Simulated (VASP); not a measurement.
Crystal: B4F.

```
B F
1.0
     1.84628   -1.30519    0.00000
     1.84628    1.30519    0.00000
    -0.73646    0.00000    8.28071
B F
4 1
Cartesian
  1.6584 0.0000 6.8063
  0.2875 0.0000 5.0177
  2.6686 0.0000 3.2630
  1.2977 0.0000 1.4744
  0.0000 0.0000 0.0000
```

The cell was generated, and may not be a known phase.

| Item | Value |
| --- | --- |
| Program | VASP 6.6.1 |
| Task | relaxation of cell and atoms |
| Functional | PBE |
| Potentials or basis | VASP PAW PBE potentials, release 64 (B_h, F_h) |
| Cutoff | 1350 eV |
| k mesh | 8 × 8 × 2 |
| Occupations | gaussian, width 0.1 eV |
| Spin | no spin polarisation |

At the start: pressure -16.1 GPa; volume 7.98 Å³/atom.

Problem. Where does the relaxation end?

Solution. Over 31 steps the energy falls by 1557.3 meV/atom and the volume is 7.95 Å³/atom (-0.4 %); space group C2/m (No. 12, to 0.1 Å) before and after.

Step by step:
| step | energy change (eV) | largest force (eV/Å) | pressure (GPa) | volume (Å³) |
| --- | --- | --- | --- | --- |
| 1 | 0.0000 | 3.6722 | -16.10 | 39.91 |
| 2 | -1.7290 | 2.4147 | -10.41 | 35.40 |
| 3 | -2.2451 | 0.6537 | 17.32 | 31.41 |
| 4 | -2.2701 | 0.7396 | 10.00 | 32.13 |
| 5 | -2.9738 | 3.1320 | 27.68 | 31.91 |
| 6 | -3.0093 | 2.3414 | 23.34 | 31.97 |
| 7 | -3.6001 | 2.1846 | 15.84 | 33.86 |
| 8 | -3.6506 | 4.9537 | 15.33 | 35.21 |
| 9 | -3.6894 | 3.2132 | 14.65 | 34.65 |
| 10 | -4.5028 | 3.1540 | -1.21 | 37.80 |
| 11 | -5.1698 | 2.3727 | -20.20 | 43.85 |
| 12 | -5.9647 | 1.0183 | -20.94 | 44.54 |
| 13 | -5.3303 | 2.8347 | -19.94 | 45.40 |
| 14 | -6.4590 | 0.1773 | -21.80 | 45.06 |
| 15 | -7.1718 | 0.3108 | -10.99 | 41.66 |
| 16 | -7.4163 | 0.3939 | 1.19 | 39.14 |
| 17 | -7.4239 | 0.4198 | 5.09 | 38.50 |
| 18 | -7.6536 | 0.5773 | 6.83 | 38.11 |
| 19 | -7.6752 | 0.8528 | 8.19 | 37.94 |
| 20 | -7.7591 | 0.2963 | 2.13 | 39.11 |
| 21 | -7.7661 | 0.3649 | -0.13 | 39.59 |
| 22 | -7.7752 | 0.1836 | -1.00 | 39.81 |
| 23 | -7.7759 | 0.1813 | -1.29 | 39.88 |
| 24 | -7.7813 | 0.1101 | -0.18 | 39.74 |
| 25 | -7.7821 | 0.1030 | 0.46 | 39.66 |
| 26 | -7.7834 | 0.0948 | 0.21 | 39.73 |
| 27 | -7.7844 | 0.1405 | -0.28 | 39.86 |
| 28 | -7.7852 | 0.0775 | -0.34 | 39.88 |
| 29 | -7.7856 | 0.0630 | -0.41 | 39.91 |
| 30 | -7.7861 | 0.0528 | -0.21 | 39.87 |
| 31 | -7.7867 | 0.0382 | 0.40 | 39.75 |

Final structure:
```cif
data_structure
_symmetry_space_group_name_H-M 'P 1'
_symmetry_Int_Tables_number 1
_cell_length_a 2.5801
_cell_length_b 2.5801
_cell_length_c 7.8765
_cell_angle_alpha 119.255
_cell_angle_beta 119.255
_cell_angle_gamma 72.083
_cell_volume 39.75
loop_
_atom_site_label
_atom_site_type_symbol
_atom_site_fract_x
_atom_site_fract_y
_atom_site_fract_z
_atom_site_occupancy
B1 B 0.71830 0.71830 0.75372 1
B2 B 0.15576 0.15576 0.63559 1
B3 B 0.84424 0.84424 0.36441 1
B4 B 0.28171 0.28171 0.24628 1
F1 F 0.00000 0.00000 0.00000 1
```

Caveat: the k points lie up to 0.43 Å⁻¹ apart in the final cell, too coarse for converged energies and pressures of a metal; an odd number of electrons without spin polarisation forces a metal; a magnetic or distorted state may lie lower.

The PBE cell relaxation behind this (5 atoms in its input) took 29 min of wall time on one MPI rank of Intel Xeon Platinum 8259CL (Skylake/Cascade Lake). Launch command: `mpirun -np 1 vasp_std > vasp.out`. The host was shared, so the time is rough.
